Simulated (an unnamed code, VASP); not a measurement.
## Rh: VASP beside the unnamed code

```
Rh
1.0
     2.70855    0.00000    0.00000
    -1.35427    2.34567    0.00000
     0.00000    0.00000    6.63196
Rh
3
Direct
  0.00000 0.00000 0.00000
  0.33333 0.66667 0.33333
  0.66667 0.33333 0.66667
```

Alike in both runs: functional PBE; k mesh 18 × 18 × 7; occupations gaussian, width 0.1 eV; no spin polarisation.

The unnamed code relaxed the structure, and its values are those at the end. VASP's run is a single point on that final structure, the one shown.

```csv
,VASP,unnamed code
version,VASP 6.6.1,unnamed code
potentials or method,"VASP PAW PBE potentials, release 64 (Rh_pv)","scalar-relativistic, plane waves, PAW"
plane-wave cutoff (eV),520,420
valence electrons in the cell,45,51
```

```tsv
	VASP	unnamed code	unnamed code less VASP
gap on the k mesh at the Fermi level (eV)	none	none	-
pressure (GPa)	0.0	0.0	-0.04
```

A gap of «none» marks a metal or a gap that the smearing closes. VASP's potentials hold 45 valence electrons a cell and the unnamed code's 51, so a difference there can come from the potentials and not from the codes.

How long it took:

- unnamed code: 183 s of wall time on 1 thread of an Intel Xeon at 2.5 GHz (Skylake/Cascade Lake), started by `dft run input.yaml --threads 1 --pin off --max-ram 2560MiB --backend cpu --events-out ev --progress --plain --runs-dir out`.

Each run was timed once on a host shared with other jobs, which can slow it. The unnamed code's time covers its whole relaxation, of 5 steps. The unnamed code was a development build. These times show the scale of the cost.
